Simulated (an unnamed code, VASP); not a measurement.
# Two plane-wave programs on Zn5O2

File INCAR:

```
SYSTEM = Zn5O2
PREC = Accurate
ENCUT = 600
EDIFF = 1E-7
ISMEAR = 0
SIGMA = 0.2
LREAL = .FALSE.
LASPH = .TRUE.
NELM = 120
ALGO = Normal
ISIF = 3
LWAVE = .FALSE.
LCHARG = .FALSE.
GGA = PE
IBRION = 2
NSW = 36
EDIFFG = -0.08
GGA_COMPAT = .FALSE.
NELMIN = 4
```

The input KPOINTS:

```
regular mesh
0
G
  5 5 5
  0 0 0
```

The input POSCAR:

```
Zn5O2
1.0
   -2.1205241300      2.1205241300      5.0087879400
    2.1205241300     -2.1205241300      5.0087879400
    2.1205241300      2.1205241300     -5.0087879400
Zn O
5 2
Direct
    0.6937108200      0.6937108200      0.0000000000
    0.3062891800      0.3062891800      0.0000000000
    0.5000000000      0.0000000000      0.5000000000
    0.0000000000      0.5000000000      0.5000000000
    0.5000000000      0.5000000000      0.0000000000
    0.7500000000      0.2500000000      0.5000000000
    0.2500000000      0.7500000000      0.5000000000
```

Input for the unnamed code:

```yaml
crystal:
  lattice:
    - [-2.12052413, 2.12052413, 5.00878794]
    - [2.12052413, -2.12052413, 5.00878794]
    - [2.12052413, 2.12052413, -5.00878794]
  atoms:
    - { symbol: Zn, position: [0.69371082, 0.69371082, 0.0] }
    - { symbol: Zn, position: [0.30628918, 0.30628918, 0.0] }
    - { symbol: Zn, position: [0.5, 0.0, 0.5] }
    - { symbol: Zn, position: [0.0, 0.5, 0.5] }
    - { symbol: Zn, position: [0.5, 0.5, 0.0] }
    - { symbol: O, position: [0.75, 0.25, 0.5] }
    - { symbol: O, position: [0.25, 0.75, 0.5] }
basis:
  ecutwfc: 420
kpoints:
  mp_grid: { grid: [5, 5, 5] }
hamiltonian:
  xc: pbe
scf:
  occupations: { method: gaussian, width: 0.2 }
  lower_state_search: "off"
output:
  forces: true
  stress: true
  eigenvalues: true
relax:
  adjacent_minimum: "off"
  f_tol: 0.08
  max_steps: 16
  cell: { stress_tol: 0.8 }
```

Alike in both runs: task relaxation of cell and atoms; functional PBE; k mesh 5 × 5 × 5; occupations gaussian, width 0.2 eV; no spin polarisation.

|  | VASP | unnamed code |
| --- | --- | --- |
| version | VASP 6.6.1 | unnamed code |
| potentials or method | VASP PAW PBE potentials, release 64 (Zn, O), cutoff 600 eV | scalar-relativistic, plane waves, PAW |
| valence electrons in the cell | 72 | 72 |

```csv
,VASP,unnamed code,unnamed code less VASP
"gap on the k mesh at the Fermi level, each at its own relaxed structure (eV)",none,none,-
relaxed volume (Å³/atom),15.10,15.02,-0.082
relaxed cell length with the largest relative difference (Å),6.262,6.242,-0.0202
```

A gap of «none» marks a metal or a gap that the smearing closes.

The k mesh is coarse, so the values compare programs but aren't converged. Noted on VASP's run: the volume moved by over 15 %.

Cost of the runs:

|  | unnamed code | VASP |
| --- | --- | --- |
| wall time | 68 s | not given |
| run on | 1 thread | 1 core |
| processor | Intel Xeon Platinum 8259CL (Skylake/Cascade Lake) | Intel Xeon 8259CL |
| launch command | `dft run input.yaml --threads 1 --pin off --max-ram 2560MiB --backend cpu --events-out ev --progress --plain --runs-dir out` | `mpirun -np 1 vasp_std > vasp.out` |

Each time is that of a single run on a shared host, so it is rough. The unnamed code's time covers its whole relaxation, of 11 steps. The unnamed code was a development build.
